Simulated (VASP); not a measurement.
# CoSi2 (I4/mmm) in VASP: further runs

The runs below take CoSi2 through single point, with PBE.

Everything below comes from runs of VASP 6.6.1. Logs are shortened: lines on timing, memory, paths and dates and some standing lists are left out, and cuts for length are marked.

### Step 1. The cell of the first run

The structure is tetragonal, space group I4/mmm (No. 139). The conventional cell has a = 4.254 Å, b = 4.254 Å, c = 4.254 Å, α = 90.00°, β = 90.00°, γ = 90.00°. Within 3.1 Å of Co (site symmetry 4/mmm) lie 8 Si at 2.38 Å. Within 2.8 Å of Si (site symmetry -4m2) lie 2 Si at 2.13 Å and 4 Co at 2.38 Å.

### Step 2. Single point, PBE

INCAR reads:

```
SYSTEM = CoSi2
PREC     = Accurate       ! precision mode
ENCUT    = 520            ! plane-wave cutoff, eV
EDIFF    = 1E-7           ! SCF threshold, eV
ISMEAR   = 0              ! smearing method
SIGMA    = 0.15           ! smearing width, eV
LREAL    = .False.        ! projectors in reciprocal space
LASPH    = .True.         ! aspherical terms in the spheres
NELM     = 100            ! most SCF steps
ALGO     = Normal         ! electronic algorithm
ISIF     = 2              ! what is computed and relaxed
LWAVE    = .False.        ! write WAVECAR
LCHARG   = .True.         ! write CHGCAR
GGA      = PE             ! functional
LELF     = .True.         ! ELF
LVHAR    = .True.       
NBANDS   = 16             ! bands
```

KPOINTS reads:

```
regular mesh
0
Gamma
  18 18 18
  0 0 0
```

POSCAR reads:

```
CoSi2
1.0
    0.0000000000      3.0082813200      2.1268548933
    3.0082813200      0.0000000000      2.1268548933
    3.0082813200      3.0082813200      0.0000000000
Co Si
1 2
Direct
    0.0000000000      0.0000000000      0.0000000000
    0.2500000000      0.2500000000      0.2500000000
    0.7500000000      0.7500000000      0.7500000000
```

Potentials or basis: VASP PAW PBE potentials, release 64 (Co, Si).

Launch:

```bash
$ cat potpaw_PBE.64/Co/POTCAR potpaw_PBE.64/Si/POTCAR > POTCAR
$ mpirun -np 1 vasp_std > vasp.out
```

OUTCAR:

```text
SYSTEM = CoSi2
   PREC = Accurate
   ENCUT = 520
   EDIFF = 1E-7
   ISMEAR = 0
   LREAL = .False.
   LASPH = .True.
   NELM = 100
   ISIF = 2
   GGA = PE

 ion  position               nearest neighbor table
   1  0.000  0.000  0.000-   3 2.38   3 2.38   3 2.38   2 2.38   3 2.38   2 2.38   2 2.38   2 2.38

   2  0.250  0.250  0.250-   3 2.13   3 2.13   1 2.38   1 2.38   1 2.38   1 2.38   3 3.01   3 3.01
                             3 3.01   3 3.01
   3  0.750  0.750  0.750-   2 2.13   2 2.13   1 2.38   1 2.38   1 2.38   1 2.38   2 3.01   2 3.01
                             2 3.01   2 3.01

  LATTYP: Found a body centered tetragonal cell.
 ALAT       =     4.2543522422
 C/A-ratio  =     0.9998489886

  Lattice vectors:

 A1 = (   0.0000000000,  -3.0082813200,  -2.1268548933)
 A2 = (   0.0000000000,   3.0082813200,  -2.1268548933)
 A3 = (   3.0082813200,   0.0000000000,   2.1268548933)

Analysis of symmetry for initial positions (statically):
=====================================================================
 Subroutine PRICEL returns:
 Original cell was already a primitive cell.

 Routine SETGRP: Setting up the symmetry group for a
 body centered tetragonal supercell.

 Subroutine GETGRP returns: Found 16 space group operations
 (whereof 16 operations were pure point group operations)
 out of a pool of 16 trial point group operations.

The static configuration has the point symmetry D_4h.

Analysis of symmetry for dynamics (positions and initial velocities):
=====================================================================
 Subroutine PRICEL returns:
 Original cell was already a primitive cell.

 Routine SETGRP: Setting up the symmetry group for a
 body centered tetragonal supercell.

 Subroutine GETGRP returns: Found 16 space group operations
 (whereof 16 operations were pure point group operations)
 out of a pool of 16 trial point group operations.

The dynamic configuration has the point symmetry D_4h.

 Subroutine INISYM returns: Found 16 space group operations
 (whereof 16 operations are pure point group operations),
 and found     1 'primitive' translations

----------------------------------------------------------------------------------------

                                     Primitive cell

  volume of cell :      38.4950

  direct lattice vectors                    reciprocal lattice vectors
     0.000000000  3.008281320  2.126854893    -0.166207860  0.166207860  0.235088911
     3.008281320  0.000000000  2.126854893     0.166207860 -0.166207860  0.235088911
     3.008281320  3.008281320  0.000000000     0.166207860  0.166207860 -0.235088911

  length of vectors
     3.684191667  3.684191667  4.254352242     0.332440824  0.332440824  0.332440824

  position of ions in fractional coordinates (direct lattice)
     0.000000000  0.000000000  0.000000000
     0.250000000  0.250000000  0.250000000
     0.750000000  0.750000000  0.750000000

  ion indices of the primitive-cell ions
   primitive index   ion index
                 1           1
                 2           2
                 3           3

----------------------------------------------------------------------------------------

 KPOINTS: regular mesh

Automatic generation of k-mesh.
 Grid dimensions read from file:
 generate k-points for:   18   18   18

 Generating k-lattice:

  Cartesian coordinates                     Fractional coordinates (reciprocal lattice)
    -0.009233770  0.009233770  0.013060495     0.055555556  0.000000000  0.000000000
     0.009233770 -0.009233770  0.013060495     0.000000000  0.055555556  0.000000000
     0.009233770  0.009233770 -0.013060495     0.000000000  0.000000000  0.055555556

  Length of vectors
     0.018468935  0.018468935  0.018468935

  Shift w.r.t. Gamma in fractional coordinates (k-lattice)
     0.000000000  0.000000000  0.000000000

 Subroutine IBZKPT returns following result:
 ===========================================

 Found    480 irreducible k-points:

 Following reciprocal coordinates:
            Coordinates               Weight
  0.000000  0.000000  0.000000      1.000000
  0.055556 -0.000000  0.000000      8.000000
  0.111111 -0.000000  0.000000      8.000000
  0.166667 -0.000000  0.000000      8.000000
  0.222222  0.000000  0.000000      8.000000
  0.277778  0.000000  0.000000      8.000000
[... 16 lines left out ...]
 -0.277778  0.055556  0.000000      8.000000
 -0.222222  0.055556  0.000000      8.000000
 [... further k-points ...]
   k-points           NKPTS =    480   k-points in BZ     NKDIM =    480   number of bands    NBANDS=     16
   number of dos      NEDOS =    301   number of ions     NIONS =      3
   total plane-waves  NPLWV =  25088
   dimension x,y,z NGX =    28 NGY =   28 NGZ =   32
   dimension x,y,z NGXF=    56 NGYF=   56 NGZF=   64
   ions per type =               1   2
   NGX,Y,Z   is equivalent  to a cutoff of  12.63, 12.63, 12.50 a.u.
   NGXF,Y,Z  is equivalent  to a cutoff of  25.27, 25.27, 25.01 a.u.
 SYSTEM =  CoSi2
   PREC   = accura    normal or accurate (medium, high low for compatibility)
   ISTART =      0    job   : 0-new  1-cont  2-samecut
   ICHARG =      2    charge: 1-file 2-atom 10-const
   ISPIN  =      1    spin polarized calculation?
   LNONCOLLINEAR =      F non collinear calculations
   LSORBIT =      F    spin-orbit coupling
   LASPH  =      T    aspherical Exc in radial PAW
   ENCUT  =  520.0 eV  38.22 Ry    6.18 a.u.   6.85  6.85  7.91*2*pi/ulx,y,z
   NELM   =    100;   NELMIN=  2; NELMDL= -5     # of ELM steps
   EDIFF  = 0.1E-06   stopping-criterion for ELM
   LREAL  =      F    real-space projection
   EDIFFG = 0.1E-05   stopping-criterion for IOM
   NSW    =      0    number of steps for IOM
   IBRION =     -1    ionic relax: 0-MD 1-quasi-New 2-CG
   NFREE  =      0    steps in history (QN), initial steepest desc. (CG)
   ISIF   =      2    stress and relaxation
   ISYM   =      2    0-nonsym 1-usesym 2-fastsym
   POTIM  = 0.5000    time-step for ionic-motion
   TEBEG  =    0.0;   TEEND  =   0.0 temperature during run
   PSTRESS=    0.0 pullay stress
   NELECT =      17.0000    total number of electrons
   NUPDOWN=      -1.0000    fix difference up-down
   EMIN   =  10.00;   EMAX   =-10.00  energy-range for DOS
   EFERMI =   0.00;   METHOD = LEGACY
   ISMEAR =     0;   SIGMA  =   0.15  broadening in eV -4-tet -1-fermi 0-gaus
   EFERMI_NEDOS =   21; number of points for ismear=-14 and -15
   IALGO  =     38    algorithm
   IMIX   =      4    mixing-type and parameters
     AMIX     =   0.40;   BMIX     =  1.00
     AMIX_MAG =   1.60;   BMIX_MAG =  1.00
  volume/ion in A,a.u.               =      12.83        86.59
  Fermi-wavevector in a.u.,A,eV,Ry     =   1.246684  2.355890 21.146444  1.554220
  Thomas-Fermi vector in A             =   2.380850
   LORBIT       =      0    0 simple, 1 ext, 2 COOP (PROOUT), +10 PAW based schemes
   GGA     = PE    functional components
   LHFCALC =     F    Hartree Fock is set to
   AEXX    =    0.0000 exact exchange contribution
   IVDW    =     0    specifies the selected vdW correction
   LEPSILON=     F    determine dielectric tensor
   LRPA    =     F    only Hartree local field effects (RPA)
 non-spin polarized calculation
 Gauss-broadening in eV      SIGMA  =   0.15
  energy-cutoff  :      520.00
  volume of cell :       38.50
 maximum number of plane-waves:      1055
   NGX = 13   NGY = 13   NGZ = 15

 number of electron      17.0000000 magnetization

 Free energy of the ion-electron system (eV)
  ---------------------------------------------------
  ext. energy  EPLUGINS =         0.00000000
  ---------------------------------------------------
  free energy    TOTEN  =       -17.57155767 eV

  energy without entropy =      -17.55751772  energy(sigma->0) =      -17.56453769

 E-fermi :   9.8698     XC(G=0): -11.7365

 val. band max:        9.8632261102   @ k =   0.3889   0.1111   0.0000
 cond. band min:       9.8712692493   @ k =   0.4444   0.3333   0.0556
 fundamental gap:      0.0080431390
 Fermi energy:         9.8698067013

 k-point     1 :       0.0000    0.0000    0.0000
  band No.  band energies     occupation
      1      -3.4913      2.00000
      2       5.1225      2.00000
      3       6.9875      2.00000
      4       6.9875      2.00000
      5       7.4814      2.00000
      6       8.6292      2.00000
[... 8 lines left out ...]
     15      15.3500      0.00000
     16      16.0295      0.00000

 k-point     2 :       0.0556   -0.0000    0.0000
  band No.  band energies     occupation
      1      -3.4435      2.00000
      2       5.0553      2.00000
      3       6.9439      2.00000
      4       6.9782      2.00000
      5       7.4646      2.00000
      6       8.6168      2.00000
[... 8 lines left out ...]
     15      15.5071      0.00000
     16      16.3085      0.00000

 k-point     3 :       0.1111   -0.0000    0.0000
  band No.  band energies     occupation
      1      -3.3007      2.00000
      2       4.8366      2.00000
      3       6.8492      2.00000
      4       6.9377      2.00000
      5       7.4357      2.00000
      6       8.5859      2.00000
[... 8 lines left out ...]
     15      16.0428      0.00000
     16      16.8438      0.00000

 k-point     4 :       0.1667   -0.0000    0.0000
  band No.  band energies     occupation
      1      -3.0643      2.00000
      2       4.4428      2.00000
      3       6.7683      2.00000
      4       6.8436      2.00000
      5       7.4403      2.00000
      6       8.5490      2.00000
[... 8 lines left out ...]
     15      16.9127      0.00000
     16      17.4835      0.00000
[... 324 lines left out ...]
 k-point    22 :      -0.3333    0.0556    0.0000
  band No.  band energies     occupation
      1      -1.8127      2.00000
      2       2.6604      2.00000
      3       6.3809      2.00000
      4       6.5075      2.00000
      5       7.7088      2.00000
      6       7.8209      2.00000
[... 8 lines left out ...]
     15      19.4751      0.00000
     16      19.8501      0.00000

 k-point    23 :      -0.2778    0.0556    0.0000
  band No.  band energies     occupation
      1      -2.3004      2.00000
      2       3.4451      2.00000
      3       6.5478      2.00000
      4       6.6402      2.00000
      5       7.5377      2.00000
      6       7.8389      2.00000
[... 8 lines left out ...]
     15      18.3269      0.00000
     16      19.1246      0.00000

 k-point    24 :      -0.2222    0.0556    0.0000
  band No.  band energies     occupation
      1      -2.7079      2.00000
      2       4.1484      2.00000
      3       6.6809      2.00000
      4       6.7370      2.00000
      5       7.3999      2.00000
      6       8.1118      2.00000
[... 8 lines left out ...]
     15      17.8870      0.00000
     16      18.6049      0.00000

 [... further k-points ...]
[... 5 lines left out ...]
  --------------------------------------------------------------------------------------
  -------------------------------------------------------------------------------------
  Total       -2.9755441     -2.9755441     16.6006090      0.0000000      0.0000000     -0.0000000
  in kB     -123.8432160   -123.8432160    690.9233232      0.0000000      0.0000000     -0.0000000
  external PRESSURE =     147.7456304 kB  Pullay stress =       0.0000000 kB

 VOLUME and BASIS-vectors are now :
 -----------------------------------------------------------------------------
  energy-cutoff  :      520.00
  volume of cell :       38.50
      direct lattice vectors                 reciprocal lattice vectors
     0.000000000  3.008281320  2.126854893    -0.166207860  0.166207860  0.235088911
     3.008281320  0.000000000  2.126854893     0.166207860 -0.166207860  0.235088911
     3.008281320  3.008281320  0.000000000     0.166207860  0.166207860 -0.235088911

 POSITION                                       TOTAL-FORCE (eV/Angst)
 -----------------------------------------------------------------------------------
      0.00000      0.00000      0.00000         0.000000      0.000000     -0.000000
      1.50414      1.50414      1.06343         0.000000      0.000000      0.000000
      4.51242      4.51242      3.19028        -0.000000     -0.000000     -0.000000
 -----------------------------------------------------------------------------------
    total drift:                               -0.000000      0.000000      0.000000

  FREE ENERGIE OF THE ION-ELECTRON SYSTEM (eV)
  ---------------------------------------------------
  free  energy   TOTEN  =       -17.5715576662 eV

  energy  without entropy=      -17.5575177233  energy(sigma->0) =      -17.56453769
```

Wall time 7.2 min (1 thread of Intel Xeon Platinum 8375C at 2.90GHz (Ice Lake), shared host); peak memory 0.4 GiB.

Results:

* Free energy: -17.5716 eV
* Pressure: 14.8 GPa
* Band gap on the k mesh: zero (an odd number of electrons rules out a gap without spin polarisation)

Levels at points of the mesh, in eV from the Fermi level:
```
           k point  band 5  band 6  band 7  band 8  band 9  band 10  band 11  band 12  band 13  band 14
(0.00, 0.00, 0.00)   -2.39   -1.24    0.71    1.22    1.22     1.87     3.74     3.74     5.17     5.17
(0.50, 0.00, 0.00)   -1.64   -1.53   -1.24   -1.00   -0.93     1.55     2.70     5.72     7.17     7.88
(0.50, 0.50, 0.00)   -4.90   -1.47   -1.47   -1.28   -1.27     0.17     1.62     9.03     9.03     9.54
(0.50, 0.00, 0.50)   -2.81   -2.04   -1.28   -1.01   -0.24     2.57     4.02     5.13     6.18     8.49
```

Caveat: the cell stands under pressure; the run has no spin polarisation. Spin polarisation is off, so any magnetic state and its effect on volume and gap are missing.

(Part 1 of 3 ends here.)
